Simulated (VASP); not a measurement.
# Al2O3 (R3m) in VASP: further runs, part 2 of 3

VASP 6.6.1. Earlier steps stand in the parts before.

**3. Single point, PBEsol (9.09 Å³/atom, c/a of the conventional cell at fixed volume 5.9731)**

INCAR reads:

```
SYSTEM = Al2O3
PREC     = Accurate       ! precision mode
ENCUT    = 600            ! plane-wave cutoff, eV
EDIFF    = 1E-6           ! SCF threshold, eV
ISMEAR   = 0              ! smearing method
SIGMA    = 0.05           ! smearing width, eV
LREAL    = .FALSE.        ! projectors in reciprocal space
LASPH    = .TRUE.         ! aspherical terms in the spheres
NELM     = 120            ! most SCF steps
ALGO     = Normal         ! electronic algorithm
ISIF     = 2              ! what is computed and relaxed
LWAVE    = .FALSE.        ! write WAVECAR
LCHARG   = .FALSE.        ! write CHGCAR
GGA      = PS             ! functional
NBANDS   = 20             ! bands
GGA_COMPAT= .FALSE.
```

KPOINTS reads:

```
regular mesh
0
G
  9 9 9
  0 0 0
```

POSCAR reads:

```
Al2O3
1.0
    1.4882922619      0.8592659380      5.9264790066
   -1.4882922619      0.8592659380      5.9264790066
    0.0000000000     -1.7185318762      5.9264790065
Al O
2 3
Direct
    0.8070662345      0.8070662345      0.8070662345
    0.3067220637      0.3067220637      0.3067220637
    0.9717869623      0.9717869623      0.9717869623
    0.4178883852      0.4178883852      0.4178883852
    0.1935353343      0.1935353343      0.1935353343
```

Potentials or basis: VASP PAW PBE potentials, release 64 (Al, O).

The run is started by

```bash
$ cat potpaw_PBE.64/Al/POTCAR potpaw_PBE.64/O/POTCAR > POTCAR
$ mpirun -np 1 vasp_std > vasp.out
```

OUTCAR:

```text
SYSTEM = Al2O3
   PREC = Accurate
   ENCUT = 600
   EDIFF = 1E-6
   ISMEAR = 0
   LREAL = .FALSE.
   LASPH = .TRUE.
   NELM = 120
   ISIF = 2
   GGA = PS

 ion  position               nearest neighbor table
   1  0.807  0.807  0.807-   5 1.96   5 1.96   5 1.96   4 1.98   4 1.98   4 1.98
   2  0.307  0.307  0.307-   3 1.72   3 1.72   3 1.72   4 1.98   5 2.01
   3  0.972  0.972  0.972-   2 1.72   2 1.72   2 1.72
   4  0.418  0.418  0.418-   2 1.98   1 1.98   1 1.98   1 1.98
   5  0.194  0.194  0.194-   1 1.96   1 1.96   1 1.96   2 2.01

  LATTYP: Found a trigonal (rhomboedric) cell.
 ALAT       =     6.1706162759
 COS(alpha) =     0.8836545611

  Lattice vectors:

 A1 = (   1.4882922619,   0.8592659380,   5.9264790066)
 A2 = (  -1.4882922619,   0.8592659380,   5.9264790066)
 A3 = (   0.0000000000,  -1.7185318762,   5.9264790065)

Analysis of symmetry for initial positions (statically):
=====================================================================
 Subroutine PRICEL returns:
 Original cell was already a primitive cell.

 Routine SETGRP: Setting up the symmetry group for a
 trigonal (rhombohedral) supercell.

 Subroutine GETGRP returns: Found  6 space group operations
 (whereof  6 operations were pure point group operations)
 out of a pool of 12 trial point group operations.

The static configuration has the point symmetry C_3v.

Analysis of symmetry for dynamics (positions and initial velocities):
=====================================================================
 Subroutine PRICEL returns:
 Original cell was already a primitive cell.

 Routine SETGRP: Setting up the symmetry group for a
 trigonal (rhombohedral) supercell.

 Subroutine GETGRP returns: Found  6 space group operations
 (whereof  6 operations were pure point group operations)
 out of a pool of 12 trial point group operations.

The dynamic configuration has the point symmetry C_3v.

[... 117 lines left out ...]
   EMIN   =  10.00;   EMAX   =-10.00  energy-range for DOS
   EFERMI =   0.00;   METHOD = LEGACY
   ISMEAR =     0;   SIGMA  =   0.05  broadening in eV -4-tet -1-fermi 0-gaus
   EFERMI_NEDOS =   21; number of points for ismear=-14 and -15
   IALGO  =     38    algorithm
   IMIX   =      4    mixing-type and parameters
     AMIX     =   0.40;   BMIX     =  1.00
     AMIX_MAG =   1.60;   BMIX_MAG =  1.00
  volume/ion in A,a.u.               =       9.09        61.37
  Fermi-wavevector in a.u.,A,eV,Ry     =   1.322992  2.500093 23.814393  1.750309
  Thomas-Fermi vector in A             =   2.452633
   LORBIT       =      0    0 simple, 1 ext, 2 COOP (PROOUT), +10 PAW based schemes
   GGA     = PS    functional components
   LHFCALC =     F    Hartree Fock is set to
   AEXX    =    0.0000 exact exchange contribution
   IVDW    =     0    specifies the selected vdW correction
   LEPSILON=     F    determine dielectric tensor
   LRPA    =     F    only Hartree local field effects (RPA)
 non-spin polarized calculation
 Gauss-broadening in eV      SIGMA  =   0.05
  energy-cutoff  :      600.00
  volume of cell :       45.47
 maximum number of plane-waves:      1532
 NGX is ok and might be reduce to    50
   NGX = 25   NGY = 25   NGZ = 25

 number of electron      23.9999998 magnetization

 Free energy of the ion-electron system (eV)
  ---------------------------------------------------
  ext. energy  EPLUGINS =         0.00000000
  ---------------------------------------------------
  free energy    TOTEN  =       -38.74426686 eV

  energy without entropy =      -38.74426686  energy(sigma->0) =      -38.74426686

 E-fermi :   6.3507     XC(G=0): -11.5568

 val. band max:        6.0410125277   @ k =   0.0000   0.0000   0.0000
 cond. band min:      10.2525823339   @ k =   0.0000   0.0000   0.0000
 fundamental gap:      4.2115698062
 Fermi energy:         6.3506636170

 k-point     1 :       0.0000    0.0000    0.0000
  band No.  band energies     occupation
      1     -13.8381      2.00000
      2     -11.9861      2.00000
      3     -10.6848      2.00000
      4       1.0774      2.00000
      5       1.3946      2.00000
      6       1.9478      2.00000
[... 541 lines left out ...]
     19      19.3679      0.00000
     20      21.3678      0.00000

 [... further k-points ...]
[... 5 lines left out ...]
  --------------------------------------------------------------------------------------
  -------------------------------------------------------------------------------------
  Total        1.7297006      1.7297006     -2.3068008      0.0000000      0.0000000      0.0000000
  in kB       60.9421402     60.9421402    -81.2749767      0.0000000      0.0000000      0.0000000
  external PRESSURE =      13.5364346 kB  Pullay stress =       0.0000000 kB

 VOLUME and BASIS-vectors are now :
 -----------------------------------------------------------------------------
  energy-cutoff  :      600.00
  volume of cell :       45.47
      direct lattice vectors                 reciprocal lattice vectors
     1.488292262  0.859265938  5.926479007     0.335955519  0.193964010  0.056244751
    -1.488292262  0.859265938  5.926479007    -0.335955519  0.193964010  0.056244751
     0.000000000 -1.718531876  5.926479007     0.000000000 -0.387928019  0.056244751

 POSITION                                       TOTAL-FORCE (eV/Angst)
 -----------------------------------------------------------------------------------
      0.00000     -0.00000     14.34918         0.000000      0.000000     -0.127414
      0.00000     -0.00000      5.45335         0.000000     -0.000000      0.102538
      0.00000     -0.00000     17.27783         0.000000     -0.000000      0.004288
      0.00000     -0.00000      7.42982         0.000000      0.000000     -0.108818
      0.00000     -0.00000      3.44095         0.000000     -0.000000      0.129406
 -----------------------------------------------------------------------------------
    total drift:                               -0.000000      0.000000      0.000231

  FREE ENERGIE OF THE ION-ELECTRON SYSTEM (eV)
  ---------------------------------------------------
  free  energy   TOTEN  =       -38.7442668579 eV

  energy  without entropy=      -38.7442668579  energy(sigma->0) =      -38.74426686
```

Wall time 8.7 min (1 thread of Intel Xeon 8259CL, shared host); peak memory 0.36 GiB.

What came out:

* Free energy: -38.7443 eV
* Pressure: 1.4 GPa
* Largest force: 0.129 eV/Å
* Band gap on the k mesh: 4.21 eV

Forces on the atoms (eV/Å):
```
Al   0.000  0.000 -0.127
Al   0.000  0.000  0.103
O    0.000  0.000  0.004
O    0.000  0.000 -0.109
O    0.000  0.000  0.129
```

Caveat: the cell differs from its parent crystal (c/a of the conventional cell at fixed volume 5.9731); the stress differs along the axes, from -8 to 6 GPa; the PAW data sets were made with another functional, which shifts forces and pressure a little.

**4. Single point, PBEsol (9.09 Å³/atom, c/a of the conventional cell at fixed volume 5.5136)**

INCAR reads:

```
SYSTEM = Al2O3
  ALGO = Normal
  EDIFF = 1E-6
  ENCUT = 600
  GGA = PS
  GGA_COMPAT = .FALSE.
  ISIF = 2
  ISMEAR = 0
  LASPH = .TRUE.
  LCHARG = .FALSE.
  LREAL = .FALSE.
  LWAVE = .FALSE.
  NBANDS = 20
  NELM = 120
  PREC = Accurate
  SIGMA = 0.05
```

KPOINTS reads:

```
k-points
0
G
  9 9 9
  0 0 0
```

POSCAR, as its differences from that of step 3:

```diff
@@ -2,5 +2,5 @@
 1.0
-    1.4882922619      0.8592659380      5.9264790066
-   -1.4882922619      0.8592659380      5.9264790066
-    0.0000000000     -1.7185318762      5.9264790065
+    1.5285385647      0.8825021518      5.6185001537
+   -1.5285385647      0.8825021518      5.6185001537
+    0.0000000000     -1.7650043037      5.6185001537
 Al O
```

Potentials or basis: VASP PAW PBE potentials, release 64 (Al, O).

The run is started by

```bash
$ cat potpaw_PBE.64/Al/POTCAR potpaw_PBE.64/O/POTCAR > POTCAR
$ mpirun -np 1 vasp_std > vasp.out
```

OUTCAR:

```text
SYSTEM = Al2O3
   EDIFF = 1E-6
   ENCUT = 600
   GGA = PS
   ISIF = 2
   ISMEAR = 0
   LASPH = .TRUE.
   LREAL = .FALSE.
   NELM = 120
   PREC = Accurate

 ion  position               nearest neighbor table
   1  0.807  0.807  0.807-   5 1.98   5 1.98   5 1.98   4 2.00   4 2.00   4 2.00   2 3.31   2 3.31
                             2 3.31   2 3.32   2 3.32   2 3.32
   2  0.307  0.307  0.307-   3 1.77   3 1.77   3 1.77   4 1.87   5 1.91   1 3.31   1 3.31   1 3.31
                             1 3.32   1 3.32   1 3.32
   3  0.972  0.972  0.972-   2 1.77   2 1.77   2 1.77
   4  0.418  0.418  0.418-   2 1.87   1 2.00   1 2.00   1 2.00
   5  0.194  0.194  0.194-   2 1.91   1 1.98   1 1.98   1 1.98

  LATTYP: Found a trigonal (rhomboedric) cell.
 ALAT       =     5.8892091293
 COS(alpha) =     0.8652685936

  Lattice vectors:

 A1 = (   1.5285385647,   0.8825021518,   5.6185001537)
 A2 = (  -1.5285385647,   0.8825021518,   5.6185001537)
 A3 = (   0.0000000000,  -1.7650043037,   5.6185001537)

Analysis of symmetry for initial positions (statically):
=====================================================================
 Subroutine PRICEL returns:
 Original cell was already a primitive cell.

 Routine SETGRP: Setting up the symmetry group for a
 trigonal (rhombohedral) supercell.

 Subroutine GETGRP returns: Found  6 space group operations
 (whereof  6 operations were pure point group operations)
 out of a pool of 12 trial point group operations.

The static configuration has the point symmetry C_3v.

Analysis of symmetry for dynamics (positions and initial velocities):
=====================================================================
 Subroutine PRICEL returns:
 Original cell was already a primitive cell.

 Routine SETGRP: Setting up the symmetry group for a
 trigonal (rhombohedral) supercell.

 Subroutine GETGRP returns: Found  6 space group operations
 (whereof  6 operations were pure point group operations)
[... 123 lines left out ...]
   ISMEAR =     0;   SIGMA  =   0.05  broadening in eV -4-tet -1-fermi 0-gaus
   EFERMI_NEDOS =   21; number of points for ismear=-14 and -15
   IALGO  =     38    algorithm
   IMIX   =      4    mixing-type and parameters
     AMIX     =   0.40;   BMIX     =  1.00
     AMIX_MAG =   1.60;   BMIX_MAG =  1.00
  volume/ion in A,a.u.               =       9.09        61.37
  Fermi-wavevector in a.u.,A,eV,Ry     =   1.322992  2.500093 23.814393  1.750309
  Thomas-Fermi vector in A             =   2.452633
   LORBIT       =      0    0 simple, 1 ext, 2 COOP (PROOUT), +10 PAW based schemes
   GGA     = PS    functional components
   LHFCALC =     F    Hartree Fock is set to
   AEXX    =    0.0000 exact exchange contribution
   IVDW    =     0    specifies the selected vdW correction
   LEPSILON=     F    determine dielectric tensor
   LRPA    =     F    only Hartree local field effects (RPA)
 non-spin polarized calculation
 Gauss-broadening in eV      SIGMA  =   0.05
  energy-cutoff  :      600.00
  volume of cell :       45.47
 maximum number of plane-waves:      1534
   NGX = 23   NGY = 23   NGZ = 23

 number of electron      24.0000000 magnetization

 Free energy of the ion-electron system (eV)
  ---------------------------------------------------
  ext. energy  EPLUGINS =         0.00000000
  ---------------------------------------------------
  free energy    TOTEN  =       -38.74532903 eV

  energy without entropy =      -38.74532903  energy(sigma->0) =      -38.74532903

 E-fermi :   6.4548     XC(G=0): -11.5653

 val. band max:        6.1690072602   @ k =   0.0000   0.0000   0.0000
 cond. band min:      10.0902618252   @ k =   0.0000   0.0000   0.0000
 fundamental gap:      3.9212545650
 Fermi energy:         6.4547577064

 k-point     1 :       0.0000    0.0000    0.0000
  band No.  band energies     occupation
      1     -13.4556      2.00000
      2     -11.6321      2.00000
      3     -10.7394      2.00000
      4       1.0558      2.00000
      5       1.8867      2.00000
      6       2.5371      2.00000
[... 541 lines left out ...]
     19      19.2402      0.00000
     20      20.9432      0.00000

 [... further k-points ...]
[... 5 lines left out ...]
  --------------------------------------------------------------------------------------
  -------------------------------------------------------------------------------------
  Total       -1.5125094     -1.5125094      2.3477434      0.0000000     -0.0000000      0.0000000
  in kB      -53.2898938    -53.2898938     82.7174976      0.0000000     -0.0000000      0.0000000
  external PRESSURE =      -7.9540966 kB  Pullay stress =       0.0000000 kB

 VOLUME and BASIS-vectors are now :
 -----------------------------------------------------------------------------
  energy-cutoff  :      600.00
  volume of cell :       45.47
      direct lattice vectors                 reciprocal lattice vectors
     1.528538565  0.882502152  5.618500154     0.327109837  0.188856952  0.059327814
    -1.528538565  0.882502152  5.618500154    -0.327109837  0.188856952  0.059327814
     0.000000000 -1.765004304  5.618500154     0.000000000 -0.377713904  0.059327814

 POSITION                                       TOTAL-FORCE (eV/Angst)
 -----------------------------------------------------------------------------------
      0.00000     -0.00000     13.60351         0.000000     -0.000000      0.164497
      0.00000     -0.00000      5.16995         0.000000      0.000000     -0.131068
      0.00000     -0.00000     16.37996         0.000000      0.000000     -0.023396
      0.00000     -0.00000      7.04372         0.000000     -0.000000      0.237087
      0.00000     -0.00000      3.26213         0.000000      0.000000     -0.247119
 -----------------------------------------------------------------------------------
    total drift:                                0.000000      0.000000      0.000209

  FREE ENERGIE OF THE ION-ELECTRON SYSTEM (eV)
  ---------------------------------------------------
  free  energy   TOTEN  =       -38.7453290274 eV

  energy  without entropy=      -38.7453290274  energy(sigma->0) =      -38.74532903
```

stdout:

```text
POSCAR found type information on POSCAR AlO
 POSCAR found :  2 types and       5 ions
 scaLAPACK will be used
 -----------------------------------------------------------------------------
|                                                                             |
|                                                                             |
|     You enforced a specific xc type in the INCAR file but a different       |
|     I HOPE YOU KNOW WHAT YOU ARE DOING!                                     |
|                                                                             |
 -----------------------------------------------------------------------------

 LDA part: xc-table for (Slater+PW92), standard interpolation
 POSCAR, INCAR and KPOINTS ok, starting setup
 FFT: planning ... GRIDC
 FFT: planning ... GRID_SOFT
 FFT: planning ... GRID
 WAVECAR not read
 entering main loop
```

It took 6.3 min on 1 thread of Intel Xeon 8259CL, shared host; peak memory 0.34 GiB.

Results:

- Free energy: -38.7453 eV
- Pressure: -0.8 GPa
- Largest force: 0.247 eV/Å
- Band gap on the k mesh: 3.92 eV

Forces on the atoms (eV/Å):
```
Al   0.000  0.000  0.164
Al   0.000  0.000 -0.131
O    0.000  0.000 -0.023
O    0.000  0.000  0.237
O    0.000  0.000 -0.247
```

Caveat: the cell differs from its parent crystal (c/a of the conventional cell at fixed volume 5.5136); the stress differs along the axes, from -5 to 8 GPa; the PAW data sets were made with another functional, which shifts forces and pressure a little.

(Continued in part 3 of 3.)
